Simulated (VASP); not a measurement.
# CmAs (Fm-3m) in VASP: a series of runs

CmAs is run at these levels: PBE+U; tasks: single point.

Everything below comes from runs of VASP 6.6.1. Logs are shortened: lines on timing, memory, paths and dates and some standing lists are left out, and cuts for length are marked.

## 1. The cell of the first run

Symmetry: Fm-3m, No. 225, cubic system. The conventional cell has a = 5.901 Å, b = 5.901 Å, c = 5.901 Å, α = 90.00°, β = 90.00°, γ = 90.00°. Cm (site symmetry m-3m) has 6 As at 2.95 Å within 3.9 Å. As (site symmetry m-3m) has 6 Cm at 2.95 Å within 3.9 Å.

## 2. Single point, PBE+U, collinear spin

Input file INCAR:

```
PREC     = Accurate       # precision mode
ENCUT    = 520            # plane-wave cutoff, eV
EDIFF    = 1E-7           # SCF threshold, eV
ISMEAR   = 0              # smearing method
SIGMA    = 0.05           # smearing width, eV
LREAL    = False          # projectors in reciprocal space
LASPH    = True           # aspherical terms in the spheres
NELM     = 150            # most SCF steps
ALGO     = Normal         # electronic algorithm
ISIF     = 2              # what is computed and relaxed
LWAVE    = False          # write WAVECAR
LCHARG   = False          # write CHGCAR
ISPIN    = 2              # spin polarisation
MAGMOM   = 7 0            # initial moments
LORBIT   = 11             # projections on sites
LMAXMIX  = 6              # l up to which the mixer works
LDAU     = True           # DFT+U
LDAUTYPE = 2            
LDAUL    = 3 -1           # shell
LDAUU    = 4 0            # U, eV
LDAUJ    = 0 0          
LDAUPRINT= 1            
GGA      = PE             # functional
NBANDS   = 22             # bands
```

Input file KPOINTS:

```
Automatic mesh
0
Gamma
  8 8 8
```

Input file POSCAR:

```
CmAs
1.0
    0.0000000000      2.9504988144      2.9504988144
    2.9504988144      0.0000000000      2.9504988144
    2.9504988144      2.9504988144      0.0000000000
Cm As
1 1
Direct
    0.5000000000      0.5000000000      0.5000000000
    0.0000000000      0.0000000000      0.0000000000
```

Potentials or basis: VASP PAW PBE potentials, release 64 (Cm, As).

Launch:

```console
> cat potpaw_PBE.64/Cm/POTCAR potpaw_PBE.64/As/POTCAR > POTCAR
> mpirun -np 1 vasp_std > vasp.out
```

OUTCAR:

```text
PREC = Accurate
   ENCUT = 520
   EDIFF = 1E-7
   ISMEAR = 0
   LREAL = False
   LASPH = True
   NELM = 150
   ISIF = 2
   ISPIN = 2
   LORBIT = 11
   GGA = PE

 ion  position               nearest neighbor table
   1  0.500  0.500  0.500-   2 2.95   2 2.95   2 2.95   2 2.95   2 2.95   2 2.95
   2  0.000  0.000  0.000-   1 2.95   1 2.95   1 2.95   1 2.95   1 2.95   1 2.95

  LATTYP: Found a face centered cubic cell.
 ALAT       =     5.9009976288

  Lattice vectors:

 A1 = (   0.0000000000,   2.9504988144,   2.9504988144)
 A2 = (   2.9504988144,   0.0000000000,   2.9504988144)
 A3 = (   2.9504988144,   2.9504988144,   0.0000000000)

Analysis of symmetry for initial positions (statically):
=====================================================================
 Subroutine PRICEL returns:
 Original cell was already a primitive cell.

 Routine SETGRP: Setting up the symmetry group for a
 face centered cubic supercell.

 Subroutine GETGRP returns: Found 48 space group operations
 (whereof 48 operations were pure point group operations)
 out of a pool of 48 trial point group operations.

The static configuration has the point symmetry O_h .

Analysis of symmetry for dynamics (positions and initial velocities):
=====================================================================
 Subroutine PRICEL returns:
 Original cell was already a primitive cell.

 Routine SETGRP: Setting up the symmetry group for a
 face centered cubic supercell.

 Subroutine GETGRP returns: Found 48 space group operations
 (whereof 48 operations were pure point group operations)
 out of a pool of 48 trial point group operations.

The dynamic configuration has the point symmetry O_h .

Analysis of structural, dynamic, and magnetic symmetry:
=====================================================================
 Subroutine PRICEL returns:
 Original cell was already a primitive cell.

 Routine SETGRP: Setting up the symmetry group for a
 face centered cubic supercell.

 Subroutine GETGRP returns: Found 48 space group operations
 (whereof 48 operations were pure point group operations)
 out of a pool of 48 trial point group operations.

The overall configuration has the point symmetry O_h .

 Subroutine INISYM returns: Found 48 space group operations
 (whereof 48 operations are pure point group operations),
 and found     1 'primitive' translations

----------------------------------------------------------------------------------------

                                     Primitive cell

  volume of cell :      51.3708

  direct lattice vectors                    reciprocal lattice vectors
     0.000000000  2.950498814  2.950498814    -0.169462871  0.169462871  0.169462871
     2.950498814  0.000000000  2.950498814     0.169462871 -0.169462871  0.169462871
     2.950498814  2.950498814  0.000000000     0.169462871  0.169462871 -0.169462871

  length of vectors
     4.172635439  4.172635439  4.172635439     0.293518303  0.293518303  0.293518303

  position of ions in fractional coordinates (direct lattice)
     0.500000000  0.500000000  0.500000000
     0.000000000  0.000000000  0.000000000

[... 111 lines left out ...]
 spin polarized calculation
 Gauss-broadening in eV      SIGMA  =   0.05
  energy-cutoff  :      520.00
  volume of cell :       51.37
 maximum number of plane-waves:      1411
   NGX = 15   NGY = 15   NGZ = 15

atom =   1  type =  1  l = 3

 onsite density matrix

spin component  1

  0.9885 -0.0000 -0.0003  0.0000  0.0000 -0.0000  0.0000
 -0.0000  0.9895  0.0000 -0.0000  0.0000 -0.0000  0.0000
 -0.0003  0.0000  0.9886  0.0000 -0.0000  0.0000  0.0000
  0.0000 -0.0000  0.0000  0.9882 -0.0000 -0.0000  0.0000
  0.0000  0.0000 -0.0000 -0.0000  0.9886 -0.0000  0.0003
 -0.0000 -0.0000  0.0000 -0.0000 -0.0000  0.9889 -0.0000
  0.0000  0.0000  0.0000  0.0000  0.0003 -0.0000  0.9885

spin component  2

  0.0138  0.0000  0.0058  0.0000 -0.0000  0.0000 -0.0000
  0.0000  0.0007  0.0000  0.0000 -0.0000 -0.0000 -0.0000
  0.0058  0.0000  0.0108 -0.0000  0.0000 -0.0000  0.0000
  0.0000  0.0000 -0.0000  0.0183  0.0000 -0.0000 -0.0000
 -0.0000 -0.0000  0.0000  0.0000  0.0108  0.0000 -0.0058
  0.0000 -0.0000 -0.0000 -0.0000  0.0000  0.0063  0.0000
 -0.0000 -0.0000  0.0000 -0.0000 -0.0058  0.0000  0.0138

 occupancies and eigenvectors

  o =  0.0007  v =  0.0000  0.0000  0.0000  0.0000  0.0000  0.0000  0.0000 -0.0000 -1.0000 -0.0000 -0.0000 -0.0000  0.0000 -0.0000      0.0000  0.0000  0.0000  0.0000  0.0000  0.0000  0.0000  0.0000  0.0000  0.0000  0.0000  0.0000  0.0000  0.0000
  o =  0.0063  v =  0.0000  0.0000  0.0000  0.0000  0.0000  0.0000  0.0000  0.6123 -0.0000 -0.7905 -0.0000  0.0082 -0.0042  0.0064      0.0000  0.0000  0.0000  0.0000  0.0000  0.0000  0.0000  0.0000  0.0000  0.0000  0.0000  0.0000  0.0000  0.0000
  o =  0.0063  v =  0.0000  0.0000  0.0000  0.0000  0.0000  0.0000  0.0000  0.0063  0.0000 -0.0082  0.0000 -0.7904 -0.0193 -0.6122      0.0000  0.0000  0.0000  0.0000  0.0000  0.0000  0.0000  0.0000  0.0000  0.0000  0.0000  0.0000  0.0000  0.0000
  o =  0.0063  v =  0.0000  0.0000  0.0000  0.0000  0.0000  0.0000  0.0000 -0.0027 -0.0000  0.0034 -0.0000  0.0152 -0.9998  0.0118      0.0000  0.0000  0.0000  0.0000  0.0000  0.0000  0.0000  0.0000  0.0000  0.0000  0.0000  0.0000  0.0000  0.0000
  o =  0.0183  v =  0.0000  0.0000  0.0000  0.0000  0.0000  0.0000  0.0000  0.7906  0.0000  0.6124 -0.0000 -0.0000 -0.0000  0.0000      0.0000  0.0000  0.0000  0.0000  0.0000  0.0000  0.0000  0.0000  0.0000  0.0000  0.0000  0.0000  0.0000  0.0000
  o =  0.0183  v =  0.0000  0.0000  0.0000  0.0000  0.0000  0.0000  0.0000  0.0000 -0.0000  0.0000 -0.0078  0.6124  0.0000 -0.7905      0.0000  0.0000  0.0000  0.0000  0.0000  0.0000  0.0000  0.0000  0.0000  0.0000  0.0000  0.0000  0.0000  0.0000
  o =  0.0183  v =  0.0000  0.0000  0.0000  0.0000  0.0000  0.0000  0.0000 -0.0000  0.0000  0.0000 -1.0000 -0.0048  0.0000  0.0062      0.0000  0.0000  0.0000  0.0000  0.0000  0.0000  0.0000  0.0000  0.0000  0.0000  0.0000  0.0000  0.0000  0.0000
  o =  0.9882  v =  0.0001 -0.0000  0.0001 -0.9915  0.0798  0.0000 -0.1030  0.0000  0.0000  0.0000  0.0000  0.0000  0.0000  0.0000      0.0000  0.0000  0.0000  0.0000  0.0000  0.0000  0.0000  0.0000  0.0000  0.0000  0.0000  0.0000  0.0000  0.0000
  o =  0.9882  v =  0.7905 -0.0000  0.6124  0.0012  0.0045 -0.0000 -0.0058  0.0000  0.0000  0.0000  0.0000  0.0000  0.0000  0.0000      0.0000  0.0000  0.0000  0.0000  0.0000  0.0000  0.0000  0.0000  0.0000  0.0000  0.0000  0.0000  0.0000  0.0000
  o =  0.9882  v =  0.0059 -0.0000  0.0046 -0.1302 -0.6071  0.0000  0.7838  0.0000  0.0000  0.0000  0.0000  0.0000  0.0000  0.0000      0.0000  0.0000  0.0000  0.0000  0.0000  0.0000  0.0000  0.0000  0.0000  0.0000  0.0000  0.0000  0.0000  0.0000
  o =  0.9889  v = -0.0005 -0.0000  0.0006 -0.0000  0.0960 -0.9926  0.0744  0.0000  0.0000  0.0000  0.0000  0.0000  0.0000  0.0000      0.0000  0.0000  0.0000  0.0000  0.0000  0.0000  0.0000  0.0000  0.0000  0.0000  0.0000  0.0000  0.0000  0.0000
  o =  0.9889  v = -0.0018 -0.0000  0.0023 -0.0000  0.7847  0.1214  0.6078  0.0000  0.0000  0.0000  0.0000  0.0000  0.0000  0.0000      0.0000  0.0000  0.0000  0.0000  0.0000  0.0000  0.0000  0.0000  0.0000  0.0000  0.0000  0.0000  0.0000  0.0000
  o =  0.9889  v =  0.6124  0.0000 -0.7906 -0.0000  0.0023 -0.0004  0.0018  0.0000  0.0000  0.0000  0.0000  0.0000  0.0000  0.0000      0.0000  0.0000  0.0000  0.0000  0.0000  0.0000  0.0000  0.0000  0.0000  0.0000  0.0000  0.0000  0.0000  0.0000
  o =  0.9895  v =  0.0000 -1.0000 -0.0000  0.0000 -0.0000  0.0000 -0.0000  0.0000  0.0000  0.0000  0.0000  0.0000  0.0000  0.0000      0.0000  0.0000  0.0000  0.0000  0.0000  0.0000  0.0000  0.0000  0.0000  0.0000  0.0000  0.0000  0.0000  0.0000

 number of electron      23.0000001 magnetization       6.9883870

 Free energy of the ion-electron system (eV)
  ---------------------------------------------------
  ext. energy  EPLUGINS =         0.00000000
  ---------------------------------------------------
  free energy    TOTEN  =       -24.61447560 eV

  energy without entropy =      -24.61421395  energy(sigma->0) =      -24.61434477

 E-fermi :   7.3534     XC(G=0): -10.5311

 val. band max:        7.3433454883   @ k =   0.2500   0.2500   0.0000
 cond. band min:       7.4665177530   @ k =   0.3750   0.3750   0.0000
 fundamental gap:      0.1231722647
 Fermi energy:         7.3533882520

 spin component 1

 k-point     1 :       0.0000    0.0000    0.0000
  band No.  band energies     occupation
      1     -44.4766      1.00000
      2     -14.1669      1.00000
      3     -14.1669      1.00000
      4     -14.1669      1.00000
      5      -3.6393      1.00000
      6       2.5791      1.00000
[... 1193 lines left out ...]
     21      15.9959      0.00000
     22      18.0080      0.00000

 [... further k-points ...]

------------------------ aborting loop because EDIFF is reached ----------------------------------------

  FORCE on cell =-STRESS in cart. coord.  units (eV):
  Direction    XX          YY          ZZ          XY          YZ          ZX
  --------------------------------------------------------------------------------------
  -------------------------------------------------------------------------------------
  Total        0.8518877      0.8518877      0.8518877      0.0000000      0.0000000     -0.0000000
  in kB       26.5690856     26.5690856     26.5690856      0.0000000      0.0000000     -0.0000000
  external PRESSURE =      26.5690856 kB  Pullay stress =       0.0000000 kB

 VOLUME and BASIS-vectors are now :
 -----------------------------------------------------------------------------
  energy-cutoff  :      520.00
  volume of cell :       51.37
      direct lattice vectors                 reciprocal lattice vectors
     0.000000000  2.950498814  2.950498814    -0.169462871  0.169462871  0.169462871
     2.950498814  0.000000000  2.950498814     0.169462871 -0.169462871  0.169462871
     2.950498814  2.950498814  0.000000000     0.169462871  0.169462871 -0.169462871

 POSITION                                       TOTAL-FORCE (eV/Angst)
 -----------------------------------------------------------------------------------
      2.95050      2.95050      2.95050         0.000000      0.000000      0.000000
      0.00000      0.00000      0.00000        -0.000000     -0.000000     -0.000000
 -----------------------------------------------------------------------------------
    total drift:                               -0.000000     -0.000000      0.000000

  FREE ENERGIE OF THE ION-ELECTRON SYSTEM (eV)
  ---------------------------------------------------
  free  energy   TOTEN  =       -24.6144755963 eV

  energy  without entropy=      -24.6142139513  energy(sigma->0) =      -24.61434477

 total charge

# of ion       s       p       d       f       tot
--------------------------------------------------
    1        2.156   6.259   0.747   6.978  16.140
    2        1.208   1.652   0.017   0.000   2.877
--------------------------------------------------
tot          3.364   7.911   0.764   6.978  19.018

 magnetization (x)

# of ion       s       p       d       f       tot
--------------------------------------------------
    1        0.020  -0.106   0.144   6.833   6.891
    2       -0.012  -0.109   0.006   0.000  -0.115
--------------------------------------------------
tot          0.008  -0.215   0.150   6.833   6.776
```

Wall time 81 s (1 thread of AMD EPYC 9R14 (Zen 4), shared host); peak memory 0.22 GiB.

What came out:

- Free energy: -24.6145 eV
- Pressure: 2.7 GPa
- Band gap on the k mesh: zero (filled and empty bands overlap)
- Net moment: 6.99 μB per cell
- Site moments: Cm +6.89; As -0.12 μB
- Valence electrons inside the program's atomic spheres: Cm 16.14; As 2.88

Eigenvalues of the final occupation matrices:
| site | spin | trace | eigenvalues |
| --- | --- | --- | --- |
| site 1 f | 1 | 6.92 | 0.99 0.99 0.99 0.99 0.99 0.99 0.99 |
| site 1 f | 2 | 0.07 | 0.00 0.01 0.01 0.01 0.02 0.02 0.02 |

Caveat: the magnetic or orbital state may not be the lowest; spin-orbit coupling is left out, which moves the levels of the heavy elements; the U is typed as a test and isn't derived for this compound.

## 3. Single point, PBE+U, collinear spin

Input file INCAR:

```
SYSTEM = CmAs
  PREC = Accurate
  ENCUT = 520
  EDIFF = 1E-6
  ISMEAR = 0
  SIGMA = 0.05
  LREAL = .False.
  LASPH = .True.
  NELM = 150
  ALGO = Fast
  ISIF = 2
  LWAVE = .False.
  LCHARG = .False.
  ISPIN = 2
  MAGMOM = 7 0
  LORBIT = 11
  LMAXMIX = 6
  LDAU = .True.
  LDAUTYPE = 2
  LDAUL = 3 -1
  LDAUU = 4 0
  LDAUJ = 0 0
  LDAUPRINT = 1
  GGA = PE
  NBANDS = 22
```

Input file KPOINTS:

```
regular mesh
0
Gamma
  4 4 4
  0 0 0
```

POSCAR is that of step 2.

Potentials or basis: VASP PAW PBE potentials, release 64 (Cm, As).

Launch:

```console
> cat potpaw_PBE.64/Cm/POTCAR potpaw_PBE.64/As/POTCAR > POTCAR
> mpirun -np 1 vasp_std > vasp.out
```

OUTCAR:

```text
SYSTEM = CmAs
   PREC = Accurate
   ENCUT = 520
   EDIFF = 1E-6
   ISMEAR = 0
   LREAL = .False.
   LASPH = .True.
   NELM = 150
   ISIF = 2
   ISPIN = 2
   LORBIT = 11
   GGA = PE

 ion  position               nearest neighbor table
   1  0.500  0.500  0.500-   2 2.95   2 2.95   2 2.95   2 2.95   2 2.95   2 2.95
   2  0.000  0.000  0.000-   1 2.95   1 2.95   1 2.95   1 2.95   1 2.95   1 2.95

  LATTYP: Found a face centered cubic cell.
 ALAT       =     5.9009976288
[... 645 lines left out ...]
  external PRESSURE =      27.0186333 kB  Pullay stress =       0.0000000 kB

 VOLUME and BASIS-vectors are now :
 -----------------------------------------------------------------------------
  energy-cutoff  :      520.00
  volume of cell :       51.37
      direct lattice vectors                 reciprocal lattice vectors
     0.000000000  2.950498814  2.950498814    -0.169462871  0.169462871  0.169462871
     2.950498814  0.000000000  2.950498814     0.169462871 -0.169462871  0.169462871
     2.950498814  2.950498814  0.000000000     0.169462871  0.169462871 -0.169462871

 POSITION                                       TOTAL-FORCE (eV/Angst)
 -----------------------------------------------------------------------------------
      2.95050      2.95050      2.95050         0.000000      0.000000      0.000000
      0.00000      0.00000      0.00000        -0.000000     -0.000000      0.000000
 -----------------------------------------------------------------------------------
    total drift:                               -0.000000     -0.000000      0.000000

  FREE ENERGIE OF THE ION-ELECTRON SYSTEM (eV)
  ---------------------------------------------------
  free  energy   TOTEN  =       -24.5423440181 eV

  energy  without entropy=      -24.5403046786  energy(sigma->0) =      -24.54132435

 total charge

# of ion       s       p       d       f       tot
--------------------------------------------------
    1        2.153   6.260   0.744   6.983  16.141
    2        1.206   1.657   0.017   0.000   2.880
--------------------------------------------------
tot          3.359   7.917   0.761   6.983  19.020

 magnetization (x)

# of ion       s       p       d       f       tot
--------------------------------------------------
    1        0.019  -0.108   0.129   6.826   6.867
    2       -0.012  -0.118   0.005   0.000  -0.126
--------------------------------------------------
tot          0.007  -0.226   0.134   6.826   6.741
```

Run time: 34 s. Hardware: 1 thread of AMD EPYC 9R14 (Zen 4), shared host; peak memory 0.19 GiB.

What came out:

- Free energy: -24.5423 eV
- Pressure: 2.7 GPa
- Net moment: 6.91 μB per cell
- Site moments: Cm +6.87; As -0.13 μB
- Valence electrons inside the program's atomic spheres: Cm 16.14; As 2.88

Levels at points of the mesh, in eV from the Fermi level:
Spin up:
```
           k point  band 12  band 13  band 14  band 15  band 16  band 17  band 18  band 19
(0.00, 0.00, 0.00)    -4.37     1.10     1.10     1.10     1.19     1.19     1.19     2.19
(0.50, 0.00, 0.00)    -4.37    -4.32    -2.17    -2.17     3.99     3.99     4.07     4.20
(0.50, 0.50, 0.00)    -4.41    -2.06    -0.77     0.01     0.01     3.06     3.47     5.03
```
Spin down:
```csv
k point,band 5,band 6,band 7,band 8,band 9,band 10,band 11,band 12
"(0.00, 0.00, 0.00)",-10.94,-0.06,-0.06,-0.06,2.09,2.09,2.09,2.83
"(0.50, 0.00, 0.00)",-9.10,-4.33,-1.92,-1.92,2.48,3.00,3.00,3.31
"(0.50, 0.50, 0.00)",-10.06,-1.79,-0.53,-0.53,-0.07,3.15,3.17,3.27
```

Eigenvalues of the final occupation matrices:
| site | spin | trace | eigenvalues |
| --- | --- | --- | --- |
| site 1 f | 1 | 6.92 | 0.99 0.99 0.99 0.99 0.99 0.99 0.99 |
| site 1 f | 2 | 0.08 | 0.00 0.01 0.01 0.01 0.02 0.02 0.02 |

Caveat: the k points lie up to 0.46 Å⁻¹ apart; the magnetic or orbital state may not be the lowest; spin-orbit coupling is left out, which moves the levels of the heavy elements; the U is typed as a test and isn't derived for this compound.

The gap in the log of VASP goes by the Fermi energy; the results here count the filled bands.